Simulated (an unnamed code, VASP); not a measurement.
**One calculation of La2NbO3, two programs**

```
CELL_PARAMETERS angstrom
2.84963 1.64524 3.38833
-2.84963 1.64524 3.38833
0.00000 -3.29047 3.38833
ATOMIC_POSITIONS crystal
La 0.82824 0.82824 0.82824
La 0.17176 0.17176 0.17176
Nb 0.50000 0.50000 0.50000
O 0.00000 0.50000 0.50000
O 0.50000 0.00000 0.50000
O 0.50000 0.50000 0.00000
```

Change from the starting cell: species swapped into the Li2ZnCu3 type (R-3m, No. 166).

Alike in both runs: functional PBE; k mesh 6 × 6 × 6; occupations gaussian, width 0.1 eV; collinear spin.

The unnamed code relaxed the structure, and its values are those at the end. VASP's run is a single point on that final structure, the one shown.

|  | VASP | unnamed code |
| --- | --- | --- |
| version | VASP 6.6.1 | unnamed code |
| potentials or method | VASP PAW PBE potentials, release 64 (La, Nb_sv, O) | scalar-relativistic, plane waves, PAW |
| plane-wave cutoff (eV) | 520 | 420 |
| valence electrons in the cell | 53 | 53 |

VASP gave:

| Quantity | Value |
| --- | --- |
| gap on the k mesh at the Fermi level (eV) | none |
| pressure (GPa) | -0.1 |
| rms of the force components (eV/Å) | 0.006 |

Problem. What did the unnamed code give for the same quantities?

Solution. gap on the k mesh at the Fermi level (eV): none; pressure (GPa): 0.1; rms of the force components (eV/Å): 0.001.

A gap of «none» marks a metal or a gap that the smearing closes. The unnamed code's warnings: no starting moments.

Spin-orbit coupling is off throughout.

How long it took:

- unnamed code: 274 s of wall time on 1 thread of an Arm Neoverse V2, started by `dft run input.yaml --threads 1 --pin off --max-ram 2560MiB --backend cpu --events-out ev --progress --plain --runs-dir out`.

Each run was timed once on a host shared with other jobs, which can slow it. The unnamed code's time covers its whole relaxation, of 11 steps. The unnamed code was a development build. These times show the scale of the cost.
